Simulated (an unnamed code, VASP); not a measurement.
Zr in VASP and in the unnamed code

Contents of INCAR:

```
PREC = Accurate ; ENCUT = 500
EDIFF = 1E-6 ; ISMEAR = 0
SIGMA = 0.1 ; LREAL = False
LASPH = True ; NELM = 120
ALGO = Normal ; ISIF = 2
LWAVE = False ; LCHARG = False
GGA = PS ; NBANDS = 12
GGA_COMPAT = False
```

KPOINTS

```
regular mesh
0
Gamma
  14 14 14
```

Contents of POSCAR:

```
Zr
1.0
   -1.8100000000      1.8100000000      1.8100000000
    1.8100000000     -1.8100000000      1.8100000000
    1.8100000000      1.8100000000     -1.8100000000
Zr
1
Direct
    0.0248618785      0.0000000000      0.0248618785
```

Input for the unnamed code:

```yaml
crystal:
  lattice:
    - [-1.81, 1.81, 1.81]
    - [1.81, -1.81, 1.81]
    - [1.81, 1.81, -1.81]
  atoms:
    - { symbol: Zr, position: [0.0248618785, 0.0, 0.0248618785] }
basis:
  ecutwfc: 420
kpoints:
  mp_grid: { grid: [14, 14, 14] }
hamiltonian:
  xc: pbesol
scf:
  occupations: { method: gaussian, width: 0.1 }
output:
  forces: true
  stress: true
  eigenvalues: true
```

Change from the starting cell: one atom moved.

Alike in both runs: task single point; functional PBEsol; k mesh 14 × 14 × 14; occupations gaussian, width 0.1 eV; no spin polarisation.

```csv
,VASP,unnamed code
version,VASP 6.6.1,unnamed code
potentials or method,"VASP PAW PBE potentials, release 64 (Zr_sv), cutoff 500 eV","scalar-relativistic, plane waves, PAW"
valence electrons in the cell,12,12
```

```csv
,VASP,unnamed code,unnamed code less VASP
gap on the k mesh at the Fermi level (eV),none,none,-
pressure (GPa),-6.8,-6.8,-0.08
```

VASP's potentials were made for PBE, not for PBEsol. A gap of «none» marks a metal or a gap that the smearing closes.
